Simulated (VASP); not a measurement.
# WC2 (I4/mmm) in VASP: single point with PBEsol

Aim: the single point of WC2 with PBEsol.

All numbers are computed with VASP 6.6.1; they aren't measurements. Logs are shortened: lines on timing, memory, paths and dates and some standing lists are left out, and cuts for length are marked.

### Step 1. The cell of the first run

Symmetry: I4/mmm, No. 139, tetragonal system. The conventional cell has a = 2.808 Å, b = 2.808 Å, c = 6.957 Å, α = 90.00°, β = 90.00°, γ = 90.00°. C (site symmetry 4mm) has 9 C at 2.26 to 2.81 Å and 5 W at 2.29 to 2.35 Å within 3.0 Å. Within 3.0 Å of W (site symmetry 4/mmm) lie 10 C at 2.29 to 2.35 Å and 4 W at 2.81 Å.

### Step 2. Single point, PBEsol

Input file INCAR:

```
ALGO = Normal
EDIFF = 1E-6
ENCUT = 1300
GGA = PS
GGA_COMPAT = F
ISIF = 2
ISMEAR = 0
LASPH = T
LCHARG = F
LREAL = F
LWAVE = F
NBANDS = 18
NELM = 120
PREC = Accurate
SIGMA = 0.1
```

Input file KPOINTS:

```
k-points
0
Gamma
  8 8 8
```

Input file POSCAR:

```
WC2
1.0
   -1.4037638986      1.4037638986      3.4787207012
    1.4037638986     -1.4037638986      3.4787207012
    1.4037638986      1.4037638986     -3.4787207012
C W
2 1
Direct
    0.3372308675      0.3372308675      0.0000000000
    0.6627691325      0.6627691325      0.0000000000
    0.0000000000      0.0000000000      0.0000000000
```

Potentials or basis: VASP PAW PBE potentials, release 64 (C_h, W_sv).

Command:

```
$ cat potpaw_PBE.64/C_h/POTCAR potpaw_PBE.64/W_sv/POTCAR > POTCAR
$ mpirun -np 1 vasp_std > vasp.out
```

OUTCAR:

```text
EDIFF = 1E-6
   ENCUT = 1300
   GGA = PS
   ISIF = 2
   ISMEAR = 0
   LASPH = T
   LREAL = F
   NELM = 120
   PREC = Accurate

 ion  position               nearest neighbor table
   1  0.337  0.337  0.000-   3 2.29   3 2.29   3 2.29   3 2.29   3 2.35
   2  0.663  0.663  0.000-   3 2.29   3 2.29   3 2.29   3 2.29   3 2.35
   3  0.000  0.000  0.000-   2 2.29   2 2.29   2 2.29   1 2.29   2 2.29   1 2.29   1 2.29   1 2.29
                             1 2.35   2 2.35

  LATTYP: Found a body centered tetragonal cell.
 ALAT       =     2.8075277972
 C/A-ratio  =     2.4781380292

  Lattice vectors:

 A1 = (  -1.4037638986,   1.4037638986,   3.4787207012)
 A2 = (   1.4037638986,  -1.4037638986,   3.4787207012)
 A3 = (   1.4037638986,   1.4037638986,  -3.4787207012)

Analysis of symmetry for initial positions (statically):
=====================================================================
 Subroutine PRICEL returns:
 Original cell was already a primitive cell.

 Routine SETGRP: Setting up the symmetry group for a
 body centered tetragonal supercell.

 Subroutine GETGRP returns: Found 16 space group operations
 (whereof 16 operations were pure point group operations)
 out of a pool of 16 trial point group operations.

The static configuration has the point symmetry D_4h.

Analysis of symmetry for dynamics (positions and initial velocities):
=====================================================================
 Subroutine PRICEL returns:
 Original cell was already a primitive cell.

 Routine SETGRP: Setting up the symmetry group for a
 body centered tetragonal supercell.

 Subroutine GETGRP returns: Found 16 space group operations
 (whereof 16 operations were pure point group operations)
 out of a pool of 16 trial point group operations.

The dynamic configuration has the point symmetry D_4h.

 Subroutine INISYM returns: Found 16 space group operations
 (whereof 16 operations are pure point group operations),
 and found     1 'primitive' translations

----------------------------------------------------------------------------------------

                                     Primitive cell

  volume of cell :      27.4200

  direct lattice vectors                    reciprocal lattice vectors
    -1.403763899  1.403763899  3.478720701     0.000000000  0.356185253  0.143730999
     1.403763899 -1.403763899  3.478720701     0.356185253  0.000000000  0.143730999
     1.403763899  1.403763899 -3.478720701     0.356185253  0.356185253  0.000000000

  length of vectors
     4.005321945  4.005321945  4.005321945     0.384091831  0.384091831  0.503722016

  position of ions in fractional coordinates (direct lattice)
     0.337230867  0.337230867  0.000000000
     0.662769133  0.662769133  0.000000000
     0.000000000  0.000000000  0.000000000

  ion indices of the primitive-cell ions
   primitive index   ion index
                 1           1
                 2           2
                 3           3

----------------------------------------------------------------------------------------

 KPOINTS: k-points

Automatic generation of k-mesh.
 Grid dimensions read from file:
 generate k-points for:    8    8    8

 Generating k-lattice:

  Cartesian coordinates                     Fractional coordinates (reciprocal lattice)
     0.000000000  0.044523157  0.017966375     0.125000000 -0.000000000  0.000000000
     0.044523157  0.000000000  0.017966375    -0.000000000  0.125000000  0.000000000
     0.044523157  0.044523157  0.000000000     0.000000000  0.000000000  0.125000000

  Length of vectors
     0.048011479  0.048011479  0.062965252

  Shift w.r.t. Gamma in fractional coordinates (k-lattice)
     0.000000000  0.000000000  0.000000000

 Subroutine IBZKPT returns following result:
 ===========================================

 Found     59 irreducible k-points:

 Following reciprocal coordinates:
            Coordinates               Weight
  0.000000  0.000000  0.000000      1.000000
  0.125000  0.000000  0.000000      8.000000
  0.250000  0.000000  0.000000      8.000000
  0.375000  0.000000  0.000000      8.000000
  0.500000  0.000000  0.000000      4.000000
  0.125000  0.125000  0.000000      8.000000
[... 16 lines left out ...]
  0.250000  0.125000  0.125000     16.000000
  0.375000  0.125000  0.125000      8.000000
 [... further k-points ...]
   k-points           NKPTS =     59   k-points in BZ     NKDIM =     59   number of bands    NBANDS=     18
   number of dos      NEDOS =    301   number of ions     NIONS =      3
   total plane-waves  NPLWV = 110592
   dimension x,y,z NGX =    48 NGY =   48 NGZ =   48
   dimension x,y,z NGXF=    96 NGYF=   96 NGZF=   96
   ions per type =               2   1
   NGX,Y,Z   is equivalent  to a cutoff of  19.92, 19.92, 19.92 a.u.
   NGXF,Y,Z  is equivalent  to a cutoff of  39.85, 39.85, 39.85 a.u.
 SYSTEM =  unknown system
   PREC   = accura    normal or accurate (medium, high low for compatibility)
   ISTART =      0    job   : 0-new  1-cont  2-samecut
   ICHARG =      2    charge: 1-file 2-atom 10-const
   ISPIN  =      1    spin polarized calculation?
   LNONCOLLINEAR =      F non collinear calculations
   LSORBIT =      F    spin-orbit coupling
   LASPH  =      T    aspherical Exc in radial PAW
   ENCUT  = 1300.0 eV  95.55 Ry    9.77 a.u.  11.78 11.78 11.78*2*pi/ulx,y,z
   NELM   =    120;   NELMIN=  2; NELMDL= -5     # of ELM steps
   EDIFF  = 0.1E-05   stopping-criterion for ELM
   LREAL  =      F    real-space projection
   EDIFFG = 0.1E-04   stopping-criterion for IOM
   NSW    =      0    number of steps for IOM
   IBRION =     -1    ionic relax: 0-MD 1-quasi-New 2-CG
   NFREE  =      0    steps in history (QN), initial steepest desc. (CG)
   ISIF   =      2    stress and relaxation
   ISYM   =      2    0-nonsym 1-usesym 2-fastsym
   POTIM  = 0.5000    time-step for ionic-motion
   TEBEG  =    0.0;   TEEND  =   0.0 temperature during run
   PSTRESS=    0.0 pullay stress
   NELECT =      22.0000    total number of electrons
   NUPDOWN=      -1.0000    fix difference up-down
   EMIN   =  10.00;   EMAX   =-10.00  energy-range for DOS
   EFERMI =   0.00;   METHOD = LEGACY
   ISMEAR =     0;   SIGMA  =   0.10  broadening in eV -4-tet -1-fermi 0-gaus
   EFERMI_NEDOS =   21; number of points for ismear=-14 and -15
   IALGO  =     38    algorithm
   IMIX   =      4    mixing-type and parameters
     AMIX     =   0.40;   BMIX     =  1.00
     AMIX_MAG =   1.60;   BMIX_MAG =  1.00
  volume/ion in A,a.u.               =       9.14        61.68
  Fermi-wavevector in a.u.,A,eV,Ry     =   1.521224  2.874696 31.485546  2.314122
  Thomas-Fermi vector in A             =   2.629968
   LORBIT       =      0    0 simple, 1 ext, 2 COOP (PROOUT), +10 PAW based schemes
   GGA     = PS    functional components
   LHFCALC =     F    Hartree Fock is set to
   AEXX    =    0.0000 exact exchange contribution
   IVDW    =     0    specifies the selected vdW correction
   LEPSILON=     F    determine dielectric tensor
   LRPA    =     F    only Hartree local field effects (RPA)
 non-spin polarized calculation
 Gauss-broadening in eV      SIGMA  =   0.10
  energy-cutoff  :     1300.00
  volume of cell :       27.42
 maximum number of plane-waves:      2938
   NGX = 23   NGY = 23   NGZ = 23

 number of electron      22.0000000 magnetization

 Free energy of the ion-electron system (eV)
  ---------------------------------------------------
  ext. energy  EPLUGINS =         0.00000000
  ---------------------------------------------------
  free energy    TOTEN  =       -29.47482756 eV

  energy without entropy =      -29.47049787  energy(sigma->0) =      -29.47266272

 E-fermi :  10.9971     XC(G=0): -13.8506

 val. band max:       10.9487397242   @ k =  -0.3750   0.5000   0.3750
 cond. band min:      11.0171871876   @ k =  -0.3750   0.5000   0.3750
 fundamental gap:      0.0684474633
 Fermi energy:        10.9971035505

 k-point     1 :       0.0000    0.0000    0.0000
  band No.  band energies     occupation
      1     -63.2847      2.00000
      2     -27.5255      2.00000
      3     -27.2081      2.00000
      4     -27.2081      2.00000
      5      -5.0298      2.00000
      6       2.8727      2.00000
[... 10 lines left out ...]
     17      17.8079      0.00000
     18      20.3741      0.00000

 k-point     2 :       0.1250    0.0000    0.0000
  band No.  band energies     occupation
      1     -63.2779      2.00000
      2     -27.5166      2.00000
      3     -27.3296      2.00000
      4     -27.1971      2.00000
      5      -4.6521      2.00000
      6       2.7204      2.00000
[... 10 lines left out ...]
     17      17.9868      0.00000
     18      21.5180      0.00000

 k-point     3 :       0.2500    0.0000    0.0000
  band No.  band energies     occupation
      1     -63.2614      2.00000
      2     -27.6151      2.00000
      3     -27.4944      2.00000
      4     -27.1704      2.00000
      5      -3.6047      2.00000
      6       1.9271      2.00000
[... 10 lines left out ...]
     17      18.2430      0.00000
     18      22.4601      0.00000

 k-point     4 :       0.3750    0.0000    0.0000
  band No.  band energies     occupation
      1     -63.2449      2.00000
      2     -27.8884      2.00000
      3     -27.4726      2.00000
      4     -27.1434      2.00000
      5      -2.1139      2.00000
      6       0.8120      2.00000
[... 10 lines left out ...]
     17      18.3535      0.00000
     18      22.0017      0.00000

 k-point     5 :       0.5000    0.0000    0.0000
  band No.  band energies     occupation
      1     -63.2381      2.00000
      2     -27.9986      2.00000
      3     -27.4634      2.00000
      4     -27.1322      2.00000
      5      -0.6879      2.00000
      6      -0.3452      2.00000
[... 10 lines left out ...]
     17      18.3675      0.00000
     18      21.9461      0.00000

 k-point     6 :       0.1250    0.1250    0.0000
  band No.  band energies     occupation
      1     -63.2710      2.00000
      2     -27.5120      2.00000
      3     -27.3266      2.00000
      4     -27.3087      2.00000
      5      -4.1921      2.00000
      6       2.1332      2.00000
[... 10 lines left out ...]
     17      17.7609      0.00000
     18      22.3858      0.00000

 k-point     7 :       0.2500    0.1250   -0.0000
  band No.  band energies     occupation
      1     -63.2546      2.00000
      2     -27.6012      2.00000
      3     -27.4896      2.00000
      4     -27.2875      2.00000
      5      -3.1276      2.00000
      6       1.5181      2.00000
[... 10 lines left out ...]
     17      18.3128      0.00000
     18      22.0869      0.00000

 k-point     8 :       0.3750    0.1250    0.0000
  band No.  band energies     occupation
      1     -63.2383      2.00000
      2     -27.8710      2.00000
      3     -27.4647      2.00000
      4     -27.2576      2.00000
      5      -1.7111      2.00000
      6       0.6637      2.00000
[... 10 lines left out ...]
     17      18.4554      0.00000
     18      21.6953      0.00000
[... 229 lines left out ...]
     17      19.0082      0.00000
     18      20.9826      0.00000

 k-point    20 :      -0.3750    0.3750    0.0000
  band No.  band energies     occupation
      1     -63.2065      2.00000
      2     -27.7963      2.00000
      3     -27.7698      2.00000
      4     -27.3941      2.00000
      5      -1.4765      2.00000
      6       2.9897      2.00000
[... 10 lines left out ...]
     17      18.0796      0.00000
     18      19.3570      0.00000

 k-point    21 :       0.5000    0.5000    0.0000
  band No.  band energies     occupation
      1     -63.1933      2.00000
      2     -27.8750      2.00000
      3     -27.8621      2.00000
      4     -27.3724      2.00000
      5      -1.3246      2.00000
      6       3.0894      2.00000
[... 10 lines left out ...]
     17      19.5302      0.00000
     18      21.7895      0.00000

 k-point    22 :       0.1250    0.1250    0.1250
  band No.  band energies     occupation
      1     -63.2387      2.00000
      2     -27.5809      2.00000
      3     -27.5438      2.00000
      4     -27.4525      2.00000
      5      -2.6584      2.00000
      6       2.0735      2.00000
[... 10 lines left out ...]
     17      17.8306      0.00000
     18      20.7967      0.00000

 k-point    23 :       0.2500    0.1250    0.1250
  band No.  band energies     occupation
      1     -63.2224      2.00000
      2     -27.8277      2.00000
      3     -27.5247      2.00000
      4     -27.4282      2.00000
      5      -1.5568      2.00000
      6       1.1224      2.00000
[... 10 lines left out ...]
     17      18.2120      0.00000
     18      21.1236      0.00000

 k-point    24 :       0.3750    0.1250    0.1250
  band No.  band energies     occupation
      1     -63.2157      2.00000
      2     -27.9341      2.00000
      3     -27.5097      2.00000
      4     -27.4181      2.00000
      5      -0.7373      2.00000
      6       0.3287      2.00000
[... 10 lines left out ...]
     17      18.1991      0.00000
     18      22.2025      0.00000

 [... further k-points ...]

------------------------ aborting loop because EDIFF is reached ----------------------------------------

  FORCE on cell =-STRESS in cart. coord.  units (eV):
  Direction    XX          YY          ZZ          XY          YZ          ZX
  --------------------------------------------------------------------------------------
  -------------------------------------------------------------------------------------
  Total       -1.4696599     -1.4696599     -4.5489059      0.0000000     -0.0000000      0.0000000
  in kB      -85.8736143    -85.8736143   -265.7968613      0.0000000     -0.0000000      0.0000000
  external PRESSURE =    -145.8480299 kB  Pullay stress =       0.0000000 kB

 VOLUME and BASIS-vectors are now :
 -----------------------------------------------------------------------------
  energy-cutoff  :     1300.00
  volume of cell :       27.42
      direct lattice vectors                 reciprocal lattice vectors
    -1.403763899  1.403763899  3.478720701     0.000000000  0.356185253  0.143730999
     1.403763899 -1.403763899  3.478720701     0.356185253  0.000000000  0.143730999
     1.403763899  1.403763899 -3.478720701     0.356185253  0.356185253  0.000000000

 POSITION                                       TOTAL-FORCE (eV/Angst)
 -----------------------------------------------------------------------------------
      0.00000      0.00000      2.34626         0.000000      0.000000      0.194467
      0.00000      0.00000      4.61118         0.000000      0.000000     -0.194467
      0.00000      0.00000      0.00000        -0.000000     -0.000000      0.000000
 -----------------------------------------------------------------------------------
    total drift:                                0.000000      0.000000     -0.000000

  FREE ENERGIE OF THE ION-ELECTRON SYSTEM (eV)
  ---------------------------------------------------
  free  energy   TOTEN  =       -29.4748275639 eV

  energy  without entropy=      -29.4704978704  energy(sigma->0) =      -29.47266272
```

Wall time 1.8 min (1 thread of Intel Xeon 6975P-C (Granite Rapids), shared host); peak memory 0.4 GiB.

Results:

- Free energy: -29.4748 eV
- Pressure: -14.6 GPa
- Largest force: 0.194 eV/Å
- Band gap on the k mesh: zero (bands 11 and 12 overlap by 2.97 eV)

Forces in eV/Å, atoms in the order of the input:
```
C    0.000  0.000  0.194
C    0.000  0.000 -0.194
W    0.000  0.000  0.000
```

Caveat: the stress differs along the axes, from -27 to -9 GPa; the PAW data sets were made with another functional, which shifts forces and pressure a little; spin-orbit coupling is left out, which moves the levels of the heavy elements.

The gap in the log of VASP goes by the Fermi energy; the results here count the filled bands.